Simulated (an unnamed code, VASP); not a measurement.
**Ir: VASP beside the unnamed code**

```
Ir
1.0
     1.35359    0.78150    2.21036
    -1.35359    0.78150    2.21036
     0.00000   -1.56300    2.21036
Ir
1
Direct
  0.00000 0.00000 0.00000
```

Alike in both runs: functional PBEsol; k mesh 9 × 9 × 9; occupations gaussian, width 0.1 eV; no spin polarisation.

The unnamed code relaxed the structure, and its values are those at the end. VASP's run is a single point on that final structure, the one shown.

|  | VASP | unnamed code |
| --- | --- | --- |
| version | VASP 6.6.1 | unnamed code |
| potentials or method | VASP PAW PBE potentials, release 64 (Ir_sv_GW) | scalar-relativistic, plane waves, PAW |
| plane-wave cutoff (eV) | 560 | 420 |
| valence electrons in the cell | 17 | 17 |

VASP gave:

| Quantity | Value |
| --- | --- |
| gap on the k mesh at the Fermi level (eV) | none |
| pressure (GPa) | -1.9 |

**Question.** Which values does the unnamed code return?

**Answer.** gap on the k mesh at the Fermi level (eV): none; pressure (GPa): 0.0.

VASP's potentials were made for PBE, not for PBEsol. A gap of «none» marks a metal or a gap that the smearing closes. The functional is the same, so the differences come from potentials, cutoffs and numerics.

Spin-orbit coupling is off throughout.
